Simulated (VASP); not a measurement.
Runs of VASP 6.6.1 on Pd. The structure is hexagonal, space group P6_3/mmc (No. 194). The conventional cell has a = 2.784 Å, b = 2.784 Å, c = 4.629 Å, α = 90.00°, β = 90.00°, γ = 120.00°. Pd (site symmetry -6m2) has 12 Pd at 2.78 to 2.82 Å within 3.7 Å. This isn't the form of Pd at room conditions, which is fcc.

| task | k mesh | cutoff (eV) | smearing | tolerance level | purpose | route | K density | gap on the mesh (eV) | pressure (GPa) |
| --- | --- | --- | --- | --- | --- | --- | --- | --- | --- |
| band structure | 25 × 25 × 13 | 500 | methfessel-paxton of order 2 0.05 eV | standard | bands | KPOINTS_OPT | - | - | -1.8 |
| single point | 33 × 33 × 17 | 500 | tetrahedron 0.1 eV | tight | density of states | - | 12 × 12 × 7 | none | - |
| band structure | 12 × 12 × 7 | 290 | methfessel-paxton of order 2 0.1 eV | standard | bands | KPOINTS_OPT | - | - | (a) |
| single point | 15 × 15 × 8 | 290 | tetrahedron 0.1 eV | tight | density of states | - | 12 × 12 × 7 | none | - |

Alike in all rows: level PBE; potentials or basis VASP PAW PBE potentials, release 64 (Pd); no spin polarisation; cell as given.

**Question.** Fill in the values left out.

**Answer.** (a) -1.7.

Caveats: tetrahedron occupations give inexact forces and stress in metals (at least some runs); the cutoff is under 1.25 times the usual one of these potentials, so pressure, stress and relaxed cells hold a basis-set (Pulay) error (at least some runs).

A k mesh can miss the band edges, and the runs leave out spin-orbit coupling on Pd.

A gap of «none» marks levels without a gap at the run's occupations.

Run times: 4 timed runs behind this (inputs of 2 atoms) took 18 s to 3 min of wall time each, on one MPI rank of Intel Xeon 6975P-C (Granite Rapids). Launch command: `mpirun -np 1 vasp_std > vasp.out`. The hosts were shared with other jobs, which can slow a run.
